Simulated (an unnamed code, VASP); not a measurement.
# Mg2CdO3: VASP beside the unnamed code

```xyz
12
Lattice="1.5590 -2.7004 0.0000 -4.6771 -2.7004 0.0000 0.0000 0.0000 -7.7863" Properties=species:S:1:pos:R:3 pbc="T T T"
Mg   -3.1181   -1.8002   -1.2167
Mg    0.0000   -1.8002   -1.2167
Mg   -3.1181   -3.6005   -6.5696
Mg   -1.5590   -0.9001   -6.5696
Cd    0.0000    0.0000   -3.8931
Cd   -1.5590   -2.7004   -3.8931
O    -3.1181   -3.6005   -2.3751
O    -1.5590   -0.9001   -2.3751
O    -3.1181   -1.8002   -5.4112
O     0.0000   -1.8002   -5.4112
O     0.0000    0.0000    0.0000
O    -1.5590   -2.7004    0.0000
```

Alike in both runs: task single point; functional PBE; k mesh 4 × 4 × 2; occupations gaussian, width 0.1 eV; no spin polarisation.

|  | VASP | unnamed code |
| --- | --- | --- |
| version | VASP 6.6.1 | unnamed code |
| potentials or method | VASP PAW PBE potentials, release 64 (Mg, Cd, O) | scalar-relativistic, plane waves, PAW |
| plane-wave cutoff (eV) | 520 | 420 |
| valence electrons in the cell | 68 | 116 |

VASP gave:

* gap on the k mesh at the Fermi level (eV): 1.93
* least direct gap on the mesh (eV): 2.07
* pressure (GPa): 0.2
* traceless stress, the component that is largest in VASP (GPa): 0.10
* rms of the force components (eV/Å): 0.040

Which values does the unnamed code return?

gap on the k mesh at the Fermi level (eV): 1.94; least direct gap on the mesh (eV): 2.08; pressure (GPa): 0.0; traceless stress, the component that is largest in VASP (GPa): -0.04; rms of the force components (eV/Å): 0.002.

Atom by atom the forces differ by 0.038 eV/Å (rms over components). VASP's potentials hold 68 valence electrons a cell and the unnamed code's 116, so a difference there can come from the potentials and not from the codes.

The k mesh is coarse, so the values compare programs but aren't converged.

How long it took:

|  | VASP | unnamed code |
| --- | --- | --- |
| wall time | not given | 17 s |
| run on | 1 core | 1 thread |
| processor | Intel Xeon Platinum 8488C (Sapphire Rapids) | Arm Neoverse N1 |
| launch command | `mpirun -np 1 vasp_std > vasp.out` | `dft run input.yaml --threads 1 --pin off --max-ram 2560MiB --backend cpu --events-out ev --progress --plain --runs-dir out` |

Each run was timed once on a host shared with other jobs, which can slow it. A run may also have computed things that aren't shown. The unnamed code was a development build. These times show the scale of the cost.
